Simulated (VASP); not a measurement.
**Cu: single point with PBE0**

The system is Cu.

```xyz
1
Lattice="0.0000 1.8075 1.8075 1.8075 0.0000 1.8075 1.8075 1.8075 0.0000" Properties=species:S:1:pos:R:3 pbc="T T T"
Cu    0.0000    0.0000    0.0000
```

```
Program             : VASP 6.6.1
Task                : single point
Functional          : PBE0
Potentials or basis : VASP PAW PBE potentials, release 64 (Cu)
Cutoff              : 520 eV
k mesh              : 7 × 7 × 7
Occupations         : fermi-dirac, width 0.05 eV
Spin                : no spin polarisation
```

| Item | Value |
| --- | --- |
| Pressure | 1.2 GPa |
| Band gap on the k mesh | zero (an odd number of electrons rules out a gap without spin polarisation) |

Levels at points of the mesh, in eV from the Fermi level:
```csv
k point,band 3,band 4,band 5,band 6,band 7,band 8,band 9,band 10
"(0.00, 0.00, 0.00)",-5.30,-5.30,-4.48,-4.48,23.75,26.77,26.77,26.77
```

It took 13 min on 1 thread of AMD EPYC 7R13 Processor (Zen 3) (shared host), peak memory 0.1 GiB.

Caveat: the k points lie up to 0.43 Å⁻¹ apart, too coarse for converged energies and pressures of a metal; the PAW data sets were made with another functional, which shifts forces and pressure a little.
